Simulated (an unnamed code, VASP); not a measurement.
# InGaP2 in VASP and in the unnamed code

File INCAR:

```
ALGO = Normal
EDIFF = 1E-6
ENCUT = 500
GGA = PE
GGA_COMPAT = False
ISIF = 2
ISMEAR = 0
LASPH = True
LCHARG = True
LELF = True
LREAL = False
LVHAR = True
LWAVE = False
NBANDS = 26
NELM = 120
PREC = Accurate
SIGMA = 0.01
```

Contents of KPOINTS:

```
k-points
0
Gamma
  6 6 4
```

The input POSCAR:

```
InGaP2
1.0
    4.0440880956      0.0000000000      0.0000000000
    0.0000000000      4.0440880956      0.0000000000
    0.0000000000      0.0000000000      5.7596399975
Ga P In
1 2 1
Direct
    0.0000000000      0.0000000000      0.0000000000
    0.0000000000      0.5000000000      0.2291933904
    0.5000000000      0.0000000000      0.7708066096
    0.5000000000      0.5000000000      0.5000000000
```

Input for the unnamed code:

```yaml
crystal:
  lattice:
    - [4.0440880956, 0.0, 0.0]
    - [0.0, 4.0440880956, 0.0]
    - [0.0, 0.0, 5.7596399975]
  atoms:
    - { symbol: Ga, position: [0.0, 0.0, 0.0] }
    - { symbol: P, position: [0.0, 0.5, 0.2291933904] }
    - { symbol: In, position: [0.5, 0.5, 0.5] }
    - { symbol: P, position: [0.5, 0.0, 0.7708066096] }
kpoints:
  mp_grid: { grid: [6, 6, 4] }
hamiltonian:
  xc: pbe
scf:
  occupations: { method: fixed }
  n_extra_bands: 5
output:
  forces: true
  stress: true
  eigenvalues: true
```

Alike in both runs: task single point; functional PBE; k mesh 6 × 6 × 4; no spin polarisation.

|  | VASP | unnamed code |
| --- | --- | --- |
| version | VASP 6.6.1 | unnamed code |
| potentials or method | VASP PAW PBE potentials, release 64 (Ga_d, P, In_d) | plane waves, PAW |
| plane-wave cutoff (eV) | 500 | 420 |
| occupations | gaussian, width 0.01 eV | fixed |
| valence electrons in the cell | 36 | 36 |

VASP gave:

```
gap on the k mesh at the Fermi level (eV) : 0.75
pressure (GPa)                            : 0.0
```

**Question.** What did the unnamed code give for the same quantities?

**Answer.** gap on the k mesh at the Fermi level (eV): 0.76; pressure (GPa): 0.0.

Run times:

|  | VASP | unnamed code |
| --- | --- | --- |
| wall time | not given | 3.9 s |
| run on | 1 core | 2 threads |
| processor | Intel Xeon 6975P-C (Granite Rapids) | Arm Neoverse V1 |
| launch command | `mpirun -np 1 vasp_std > vasp.out` | `dft run input.yaml --threads 2 --pin off --max-ram 2764MiB --backend cpu --events-out ev --progress --plain --runs-dir out` |

Each time is that of a single run on a host shared with other jobs, which can slow it. A time includes anything else that the run computed. The unnamed code was a development build. These times show the scale of the cost.
